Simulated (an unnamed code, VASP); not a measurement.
# CdSe: VASP beside the unnamed code

POSCAR

```
CdSe
1.0
    4.5134249099      0.0000000000      0.0000000000
   -2.2567124550      3.9087406301      0.0000000000
    0.0000000000      0.0000000000      7.3659600000
Cd Se
2 2
Direct
    0.6666666667      0.3333333333      0.0000000000
    0.3333333333      0.6666666667      0.5000000000
    0.6666666667      0.3333333333      0.3750000000
    0.3333333333      0.6666666667      0.8750000000
```

The input INCAR.step1:

```
SYSTEM = CdSe
PREC     = Accurate       ! precision mode
ENCUT    = 520            ! plane-wave cutoff, eV
ISMEAR   = 0              ! smearing method
SIGMA    = 0.05           ! smearing width, eV
LREAL    = .FALSE.        ! projectors in reciprocal space
LASPH    = .TRUE.         ! aspherical terms in the spheres
NELM     = 100            ! most SCF steps
NBANDS   = 26             ! bands
GGA      = PE             ! functional
ALGO     = Normal         ! electronic algorithm
EDIFF    = 1E-4           ! SCF threshold, eV
LWAVE    = .TRUE.         ! write WAVECAR
LCHARG   = .FALSE.        ! write CHGCAR
```

File INCAR.step2:

```
SYSTEM = CdSe
PREC     = Accurate       ! precision mode
ENCUT    = 520            ! plane-wave cutoff, eV
EDIFF    = 1E-7           ! SCF threshold, eV
ISMEAR   = 0              ! smearing method
SIGMA    = 0.05           ! smearing width, eV
LREAL    = .FALSE.        ! projectors in reciprocal space
LASPH    = .TRUE.         ! aspherical terms in the spheres
NELM     = 100            ! most SCF steps
ALGO     = Normal         ! electronic algorithm
ISIF     = 2              ! what is computed and relaxed
LWAVE    = .FALSE.        ! write WAVECAR
LCHARG   = .TRUE.         ! write CHGCAR
METAGGA  = R2SCAN         ! meta-GGA
LMIXTAU  = .TRUE.       
LELF     = .TRUE.         ! ELF
LVHAR    = .TRUE.       
NBANDS   = 26             ! bands
ISTART   = 1
```

File KPOINTS:

```
Automatic mesh
0
G
  6 6 4
  0 0 0
```

Input for the unnamed code:

```yaml
crystal:
  lattice:
    - [4.5134249099, 0.0, 0.0]
    - [-2.256712455, 3.9087406301, 0.0]
    - [0.0, 0.0, 7.36596]
  atoms:
    - { symbol: Cd, position: [0.6666666667, 0.3333333333, 0.0] }
    - { symbol: Cd, position: [0.3333333333, 0.6666666667, 0.5] }
    - { symbol: Se, position: [0.6666666667, 0.3333333333, 0.375] }
    - { symbol: Se, position: [0.3333333333, 0.6666666667, 0.875] }
basis:
  ecutwfc: 500
kpoints:
  mp_grid: { grid: [6, 6, 4] }
hamiltonian:
  xc: r2scan
scf:
  occupations: { method: gaussian, width: 0.05 }
output:
  forces: true
  stress: true
  eigenvalues: true
```

Change from the starting cell: strain +0.050 along x and y, +0.050 along z, atoms carried along.

Alike in both runs: task single point; functional r2SCAN; k mesh 6 × 6 × 4; occupations gaussian, width 0.05 eV; no spin polarisation.

|  | VASP | unnamed code |
| --- | --- | --- |
| version | VASP 6.6.1 | unnamed code |
| potentials or method | VASP PAW PBE potentials, release 64 (Cd, Se) | scalar-relativistic, plane waves, PAW |
| plane-wave cutoff (eV) | 520 | 500 |
| valence electrons in the cell | 36 | 72 |

|  | VASP | unnamed code | unnamed code less VASP |
| --- | --- | --- | --- |
| gap on the k mesh at the Fermi level (eV) | 0.80 | 0.82 | +0.013 |
| least direct gap on the mesh (eV) | 0.80 | 0.82 | +0.013 |
| pressure (GPa) | -4.5 | -4.6 | -0.14 |
| rms of the force components (eV/Å) | 0.014 | 0.014 | +0.0001 |

VASP's potentials were made for PBE, not for r2SCAN. Atom by atom the forces differ by 0.000 eV/Å (rms over components). VASP's potentials hold 36 valence electrons a cell and the unnamed code's 72, so a difference there can come from the potentials and not from the codes.

How long it took:

- unnamed code: 17 s of wall time on 1 thread of an Arm Neoverse V2, started by `dft run input.yaml --threads 1 --pin off --max-ram 2560MiB --backend cpu --events-out ev --progress --plain --runs-dir out`.

Each run was timed once on a shared host, so it is rough. A time includes anything else that the run computed. The unnamed code was a development build.
